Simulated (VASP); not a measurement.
Crystal: Li.

```
CELL_PARAMETERS angstrom
2.55717 -1.55323 0.00000
2.55717 1.55323 0.00000
-1.49244 0.00000 2.51310
ATOMIC_POSITIONS crystal
Li 0.00000 0.00000 0.50000
```

- Program: VASP 6.6.1
- Task: relaxation of cell and atoms
- Functional: PBE
- Potentials or basis: VASP PAW PBE potentials, release 64 (Li_sv)
- Cutoff: 600 eV
- k mesh: 22 × 22 × 22
- Occupations: gaussian, width 0.1 eV
- Spin: no spin polarisation

At the start: pressure 0.1 GPa; volume 19.96 Å³/atom.

Question: How do energy, volume and symmetry change on relaxing?

Answer: Over 8 steps the energy falls by 5.6 meV/atom and the volume is 20.05 Å³/atom (+0.4 %); space group R-3m (No. 166, to 0.1 Å) before, Fm-3m (No. 225, to 0.1 Å).

The path:
```tsv
step	energy change (eV)	largest force (eV/Å)	pressure (GPa)	volume (Å³)
1	0.0000	0.0000	0.06	19.96
2	-0.0011	0.0000	0.04	19.98
3	-0.0037	0.0000	0.00	20.04
4	-0.0053	0.0000	-0.05	20.13
5	-0.0053	0.0000	-0.04	20.11
6	-0.0055	0.0000	-0.01	20.08
7	-0.0056	0.0000	0.04	20.00
8	-0.0056	0.0000	-0.01	20.05
```

Final structure:
```
Li
1.0
     2.65880   -1.51499   -0.09728
     2.65880    1.51499   -0.09728
    -1.64813    0.00000    2.54854
Li
1
Cartesian
  1.8347 -1.5150 1.1770
```

Caveat: the cutoff is under 1.25 times the usual one of these potentials, so pressure, stress and relaxed cells hold a basis-set (Pulay) error.

Cost: the PBE cell relaxation behind this took 5.5 min of wall time on one MPI rank of Intel Xeon Platinum 8488C (Sapphire Rapids). Launch command: `mpirun -np 1 vasp_std > vasp.out`. The host was shared with other jobs, which can slow a run.
